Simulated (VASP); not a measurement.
# FeBrCl in VASP: notebook

Aim: see how the results for FeBrCl move with the level of theory and the settings. Levels: r2SCAN, PBE. Tasks: single point.

Program: VASP 6.6.1. These are calculated values, not measurements. Logs are shortened: lines on timing, memory, paths and dates and some standing lists are left out, and cuts for length are marked.

## (1) The cell of the first run

The cell holds a slab with vacuum, 3 atoms: a = 3.404 Å, b = 3.404 Å, c = 29.954 Å, α = 90.00°, β = 90.00°, γ = 120.00°.

## (2) Single point, r2SCAN

POSCAR

```
FeBrCl
1.0
    3.4042395057      0.0000000000      0.0000000000
   -1.7021197529      2.9481578925      0.0000000000
    0.0000000000      0.0000000000     29.9544944800
Fe Cl Br
1 1 1
Direct
    0.3333333333      0.6666666667      0.2967887115
    0.6666666667      0.3333333333      0.3518122616
    0.6666666667      0.3333333333      0.2527662664
```

INCAR.step1

```
SYSTEM = FeBrCl
  ALGO = Normal
  DIPOL = 0.5 0.5 0.300
  EDIFF = 1E-4
  ENCUT = 520
  GGA = PE
  IDIPOL = 3
  ISMEAR = -1
  LASPH = .True.
  LCHARG = .False.
  LDIPOL = .True.
  LREAL = .False.
  LWAVE = .True.
  NBANDS = 18
  NELM = 60
  PREC = Accurate
  SIGMA = 0.02
```

INCAR.step2

```
SYSTEM = FeBrCl
  ALGO = Normal
  DIPOL = 0.5 0.5 0.300
  EDIFF = 1E-6
  ENCUT = 520
  IDIPOL = 3
  ISIF = 2
  ISMEAR = -1
  ISTART = 1
  LASPH = .True.
  LCHARG = .False.
  LDIPOL = .True.
  LMIXTAU = .True.
  LREAL = .False.
  LWAVE = .False.
  METAGGA = R2SCAN
  NBANDS = 18
  NELM = 60
  PREC = Accurate
  SIGMA = 0.02
```

KPOINTS

```
k-points
0
Gamma
  12 12 1
  0 0 0
```

Potentials or basis: VASP PAW PBE potentials, release 64 (Fe, Cl, Br).

Started as:

```console
cat potpaw_PBE.64/Fe/POTCAR potpaw_PBE.64/Cl/POTCAR potpaw_PBE.64/Br/POTCAR > POTCAR
cp INCAR.step1 INCAR
mpirun -np 1 vasp_std > vasp.out
cp INCAR.step2 INCAR
mpirun -np 1 vasp_std > vasp.out
```

OUTCAR:

```text
SYSTEM = FeBrCl
   EDIFF = 1E-6
   ENCUT = 520
   ISIF = 2
   ISMEAR = -1
   ISTART = 1
   LASPH = .True.
   LREAL = .False.
   METAGGA = R2SCAN
   NELM = 60
   PREC = Accurate

 ion  position               nearest neighbor table
   1  0.333  0.667  0.297-   3 2.37   3 2.37   3 2.37   2 2.57   2 2.57   2 2.57
   2  0.667  0.333  0.352-   1 2.57   1 2.57   1 2.57
   3  0.667  0.333  0.253-   1 2.37   1 2.37   1 2.37

  LATTYP: Found a hexagonal cell.
 ALAT       =     3.4042395057
 C/A-ratio  =     8.7991736274

  Lattice vectors:

 A1 = (   3.4042395057,   0.0000000000,   0.0000000000)
 A2 = (  -1.7021197529,   2.9481578925,   0.0000000000)
 A3 = (   0.0000000000,   0.0000000000,  29.9544944800)

Analysis of symmetry for initial positions (statically):
=====================================================================
 Subroutine PRICEL returns:
 Original cell was already a primitive cell.

 Routine SETGRP: Setting up the symmetry group for a
 hexagonal supercell.

 Subroutine GETGRP returns: Found  6 space group operations
 (whereof  6 operations were pure point group operations)
 out of a pool of 24 trial point group operations.

The static configuration has the point symmetry C_3v.

Analysis of symmetry for dynamics (positions and initial velocities):
=====================================================================
 Subroutine PRICEL returns:
 Original cell was already a primitive cell.

 Routine SETGRP: Setting up the symmetry group for a
 hexagonal supercell.

 Subroutine GETGRP returns: Found  6 space group operations
 (whereof  6 operations were pure point group operations)
 out of a pool of 24 trial point group operations.

The dynamic configuration has the point symmetry C_3v.

 Subroutine INISYM returns: Found  6 space group operations
 (whereof  6 operations are pure point group operations),
 and found     1 'primitive' translations

----------------------------------------------------------------------------------------

                                     Primitive cell

  volume of cell :     300.6304

  direct lattice vectors                    reciprocal lattice vectors
     3.404239506  0.000000000  0.000000000     0.293751365  0.169597429  0.000000000
    -1.702119753  2.948157892  0.000000000     0.000000000  0.339194859  0.000000000
     0.000000000  0.000000000 29.954494480     0.000000000  0.000000000  0.033383972

  length of vectors
     3.404239506  3.404239506 29.954494480     0.339194859  0.339194859  0.033383972

  position of ions in fractional coordinates (direct lattice)
     0.333333333  0.666666667  0.296788711
     0.666666667  0.333333333  0.351812262
     0.666666667  0.333333333  0.252766266

  ion indices of the primitive-cell ions
   primitive index   ion index
                 1           1
                 2           2
                 3           3

----------------------------------------------------------------------------------------

 KPOINTS: k-points

Automatic generation of k-mesh.
 Grid dimensions read from file:
 generate k-points for:   12   12    1

 Generating k-lattice:

  Cartesian coordinates                     Fractional coordinates (reciprocal lattice)
     0.024479280  0.014133119  0.000000000     0.083333333  0.000000000  0.000000000
     0.000000000  0.028266238  0.000000000     0.000000000  0.083333333  0.000000000
     0.000000000  0.000000000  0.033383972     0.000000000  0.000000000  1.000000000

  Length of vectors
     0.028266238  0.028266238  0.033383972

  Shift w.r.t. Gamma in fractional coordinates (k-lattice)
     0.000000000  0.000000000  0.000000000

 Subroutine IBZKPT returns following result:
 ===========================================

 Found     19 irreducible k-points:

 Following reciprocal coordinates:
            Coordinates               Weight
  0.000000  0.000000  0.000000      1.000000
  0.083333 -0.000000  0.000000      6.000000
  0.166667 -0.000000  0.000000      6.000000
  0.250000  0.000000  0.000000      6.000000
  0.333333  0.000000  0.000000      6.000000
  0.416667  0.000000  0.000000      6.000000
[... 11 lines left out ...]
  0.333333  0.250000  0.000000     12.000000
  0.333333  0.333333  0.000000      2.000000
   k-points           NKPTS =     19   k-points in BZ     NKDIM =     19   number of bands    NBANDS=     18
   number of dos      NEDOS =    301   number of ions     NIONS =      3
   total plane-waves  NPLWV = 175616
   dimension x,y,z NGX =    28 NGY =   28 NGZ =  224
   dimension x,y,z NGXF=    56 NGYF=   56 NGZF=  448
   ions per type =               1   1   1
   NGX,Y,Z   is equivalent  to a cutoff of  13.67, 13.67, 12.43 a.u.
   NGXF,Y,Z  is equivalent  to a cutoff of  27.35, 27.35, 24.86 a.u.
 SYSTEM =  FeBrCl
   PREC   = accura    normal or accurate (medium, high low for compatibility)
   ISTART =      1    job   : 0-new  1-cont  2-samecut
   ICHARG =      0    charge: 1-file 2-atom 10-const
   ISPIN  =      1    spin polarized calculation?
   LNONCOLLINEAR =      F non collinear calculations
   LSORBIT =      F    spin-orbit coupling
   LASPH  =      T    aspherical Exc in radial PAW
   ENCUT  =  520.0 eV  38.22 Ry    6.18 a.u.   6.33  6.33 55.70*2*pi/ulx,y,z
   NELM   =     60;   NELMIN=  2; NELMDL=  0     # of ELM steps
   EDIFF  = 0.1E-05   stopping-criterion for ELM
   LREAL  =      F    real-space projection
   EDIFFG = 0.1E-04   stopping-criterion for IOM
   NSW    =      0    number of steps for IOM
   IBRION =     -1    ionic relax: 0-MD 1-quasi-New 2-CG
   NFREE  =      0    steps in history (QN), initial steepest desc. (CG)
   ISIF   =      2    stress and relaxation
   ISYM   =      2    0-nonsym 1-usesym 2-fastsym
   POTIM  = 0.5000    time-step for ionic-motion
   TEBEG  =    0.0;   TEEND  =   0.0 temperature during run
   PSTRESS=    0.0 pullay stress
   NELECT =      22.0000    total number of electrons
   NUPDOWN=      -1.0000    fix difference up-down
   EMIN   =  10.00;   EMAX   =-10.00  energy-range for DOS
   EFERMI =   0.00;   METHOD = LEGACY
   ISMEAR =    -1;   SIGMA  =   0.02  broadening in eV -4-tet -1-fermi 0-gaus
   EFERMI_NEDOS =   21; number of points for ismear=-14 and -15
   IALGO  =     38    algorithm
   IMIX   =      4    mixing-type and parameters
     AMIX     =   0.40;   BMIX     =  1.00
     AMIX_MAG =   1.60;   BMIX_MAG =  1.00
  volume/ion in A,a.u.               =     100.21       676.25
  Fermi-wavevector in a.u.,A,eV,Ry     =   0.684760  1.294008  6.379713  0.468896
  Thomas-Fermi vector in A             =   1.764505
   LORBIT       =      0    0 simple, 1 ext, 2 COOP (PROOUT), +10 PAW based schemes
   METAGGA = R2SCAN    functional components
   LHFCALC =     F    Hartree Fock is set to
   AEXX    =    0.0000 exact exchange contribution
   IVDW    =     0    specifies the selected vdW correction
   LEPSILON=     F    determine dielectric tensor
   LRPA    =     F    only Hartree local field effects (RPA)
 non-spin polarized calculation
  energy-cutoff  :      520.00
  volume of cell :      300.63
 maximum number of plane-waves:      8133
 NGX is ok and might be reduce to    28
   NGX = 13   NGY = 13   NGZ =111

 number of electron      22.0000004 magnetization

 dipolmoment           0.000000      0.000000      0.143004 electrons x Angstroem

 Free energy of the ion-electron system (eV)
  ---------------------------------------------------
  ext. energy  EPLUGINS =         0.00000000
  ---------------------------------------------------
  free energy    TOTEN  =       -33.48633147 eV

  energy without entropy =      -33.48633146  energy(sigma->0) =      -33.48633147

 E-fermi :  -3.3392     XC(G=0):  -2.2787

 val. band max:       -3.6395116730   @ k =   0.3333   0.3333   0.0000
 cond. band min:      -2.9965708559   @ k =   0.1667   0.0833   0.0000
 fundamental gap:      0.6429408171
 Fermi energy:        -3.3391647402

 k-point     1 :       0.0000    0.0000    0.0000
  band No.  band energies     occupation
      1     -21.8727      2.00000
      2     -19.5049      2.00000
      3     -10.2847      2.00000
      4      -7.6514      2.00000
      5      -7.6514      2.00000
      6      -6.5278      2.00000
[... 10 lines left out ...]
     17       1.8980      0.00000
     18       2.8547      0.00000

 k-point     2 :       0.0833   -0.0000    0.0000
  band No.  band energies     occupation
      1     -21.8181      2.00000
      2     -19.4657      2.00000
      3     -10.2167      2.00000
      4      -7.9455      2.00000
      5      -7.6879      2.00000
      6      -6.5378      2.00000
[... 10 lines left out ...]
     17       2.0249      0.00000
     18       3.0255      0.00000

 k-point     3 :       0.1667   -0.0000    0.0000
  band No.  band energies     occupation
      1     -21.6639      2.00000
      2     -19.3556      2.00000
      3     -10.0251      2.00000
      4      -8.6740      2.00000
      5      -7.7939      2.00000
      6      -6.7134      2.00000
[... 10 lines left out ...]
     17       2.3844      0.00000
     18       3.3745      0.00000

 k-point     4 :       0.2500    0.0000    0.0000
  band No.  band energies     occupation
      1     -21.4394      2.00000
      2     -19.1976      2.00000
      3      -9.7557      2.00000
      4      -9.5546      2.00000
      5      -7.9490      2.00000
      6      -7.2686      2.00000
[... 270 lines left out ...]
      4      -9.2449      2.00000
      5      -9.1359      2.00000
      6      -7.9838      2.00000
[... 10 lines left out ...]
     17       4.0587      0.00000
     18       4.8183      0.00000

 k-point    18 :       0.3333    0.2500    0.0000
  band No.  band energies     occupation
      1     -20.8370      2.00000
      2     -18.7862      2.00000
      3     -10.5923      2.00000
      4      -9.6117      2.00000
      5      -9.0307      2.00000
      6      -8.0297      2.00000
[... 10 lines left out ...]
     17       5.1221      0.00000
     18       5.2540      0.00000

 k-point    19 :       0.3333    0.3333    0.0000
  band No.  band energies     occupation
      1     -20.8004      2.00000
      2     -18.7616      2.00000
      3     -10.2047      2.00000
      4     -10.1821      2.00000
      5      -8.9922      2.00000
      6      -7.8438      2.00000
[... 10 lines left out ...]
     17       5.6041      0.00000
     18       5.7384      0.00000

------------------------ aborting loop because EDIFF is reached ----------------------------------------

 vacuum level on the upper side and lower side of the slab       (xc-potential included)         1.266        -1.267

  FORCE on cell =-STRESS in cart. coord.  units (eV):
  Direction    XX          YY          ZZ          XY          YZ          ZX
  --------------------------------------------------------------------------------------
  -------------------------------------------------------------------------------------
  Total        0.0344286      0.0344286      0.0028701     -0.0000000      0.0000000      0.0000000
  in kB        0.1834836      0.1834836      0.0152961     -0.0000000      0.0000000      0.0000000
  external PRESSURE =       0.1274211 kB  Pullay stress =       0.0000000 kB

 VOLUME and BASIS-vectors are now :
 -----------------------------------------------------------------------------
  energy-cutoff  :      520.00
  volume of cell :      300.63
      direct lattice vectors                 reciprocal lattice vectors
     3.404239506  0.000000000  0.000000000     0.293751365  0.169597429  0.000000000
    -1.702119753  2.948157892  0.000000000     0.000000000  0.339194859  0.000000000
     0.000000000  0.000000000 29.954494480     0.000000000  0.000000000  0.033383972

 POSITION                                       TOTAL-FORCE (eV/Angst)
 -----------------------------------------------------------------------------------
     -0.00000      1.96544      8.89016         0.000000     -0.000000      0.024254
      1.70212      0.98272     10.53836        -0.000000     -0.000000     -0.004417
      1.70212      0.98272      7.57149        -0.000000      0.000000     -0.019837
 -----------------------------------------------------------------------------------
    total drift:                               -0.000003      0.000002     -0.000402

  FREE ENERGIE OF THE ION-ELECTRON SYSTEM (eV)
  ---------------------------------------------------
  free  energy   TOTEN  =       -33.4863314700 eV

  energy  without entropy=      -33.4863314625  energy(sigma->0) =      -33.48633147

 vacuum level on the upper side and lower side of the slab         3.096         0.517
```

Wall time 6.2 min (1 thread of Intel Xeon 6975P-C (Granite Rapids), shared host); peak memory 0.52 GiB.

What came out:

- Free energy: -33.4863 eV
- Largest force: 0.024 eV/Å
- Band gap on the k mesh: 0.64 eV (least direct gap 0.73 eV)

Forces on the atoms (eV/Å):
```
Fe   0.000  0.000  0.024
Cl   0.000  0.000 -0.004
Br   0.000  0.000 -0.020
```

Caveat: the PAW data sets were made with another functional, which shifts forces and pressure a little. Spin polarisation is off, so any magnetic state and its effect on volume and gap are missing.

## (3) Single point, PBE

INCAR

```
SYSTEM = FeBrCl
  ALGO = Normal
  DIPOL = 0.5 0.5 0.300
  EDIFF = 1E-6
  ENCUT = 520
  GGA = PE
  IDIPOL = 3
  ISIF = 2
  ISMEAR = -1
  LASPH = .True.
  LCHARG = .False.
  LDIPOL = .True.
  LREAL = .False.
  LWAVE = .False.
  NBANDS = 18
  NELM = 100
  PREC = Accurate
  SIGMA = 0.02
```

KPOINTS is that of step 2.

POSCAR is that of step 2.

Potentials or basis: VASP PAW PBE potentials, release 64 (Fe, Cl, Br).

Started as:

```console
cat potpaw_PBE.64/Fe/POTCAR potpaw_PBE.64/Cl/POTCAR potpaw_PBE.64/Br/POTCAR > POTCAR
mpirun -np 1 vasp_std > vasp.out
```

It took 1.8 min on 1 thread of Intel Xeon 6975P-C (Granite Rapids), shared host; peak memory 0.5 GiB.

The run converged. Its results:

```
Free energy   : -11.3840 eV
Largest force : 0.456 eV/Å
```

Forces in eV/Å, atoms in the order of the input:
```
Fe   0.000  0.000 -0.456
Cl   0.000  0.000  0.041
Br   0.000  0.000  0.414
```

Levels at points of the mesh, in eV from the Fermi level:
| k point | band 9 | band 10 | band 11 | band 12 | band 13 | band 14 |
| --- | --- | --- | --- | --- | --- | --- |
| (0.00, 0.00, 0.00) | -1.04 | -0.33 | -0.33 | 0.38 | 0.38 | 2.77 |
| (0.50, 0.00, 0.00) | -1.43 | -0.42 | -0.35 | 0.29 | 0.47 | 3.88 |

Caveat: the run has no spin polarisation; semilocal functionals often make such compounds metallic where correlation or magnetic order opens a gap, which also shifts bond lengths.
